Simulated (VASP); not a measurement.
Li2O: single point with PBE

Crystal: Li2O.

```xyz
3
Lattice="0.0000 2.2292 2.2292 2.2292 0.0000 2.2292 2.2292 2.2292 0.0000" Properties=species:S:1:pos:R:3 pbc="T T T"
O     0.0000    0.0000    0.0000
Li    1.1146    1.1146    1.1146
Li    3.3437    3.3437    3.3437
```

```
Program             : VASP 6.6.1
Task                : single point
Functional          : PBE
Potentials or basis : VASP PAW PBE potentials, release 64 (O, Li_sv)
Cutoff              : 750 eV
k mesh              : 4 × 4 × 4
Occupations         : gaussian, width 0.01 eV
Spin                : no spin polarisation
```

```
Pressure               : 10.8 GPa
Band gap on the k mesh : 5.18 eV, indirect (least direct gap 6.09 eV)
```

Levels at points of the mesh, in eV from the valence-band top:
```tsv
k point	band 4	band 5	band 6	band 7	band 8	band 9
(0.00, 0.00, 0.00)	0.00	0.00	0.00	6.09	12.56	12.56
(0.50, 0.00, 0.00)	-3.04	-0.51	-0.51	9.93	10.92	12.66
(0.50, 0.50, 0.00)	-1.68	-1.57	-1.57	5.18	14.58	14.58
```

Wall time 8.7 s on 1 thread of Intel Xeon 8259CL, with other jobs on the host, peak memory 0.14 GiB.

Caveat: the k points lie up to 0.61 Å⁻¹ apart. A k mesh can miss the band edges.
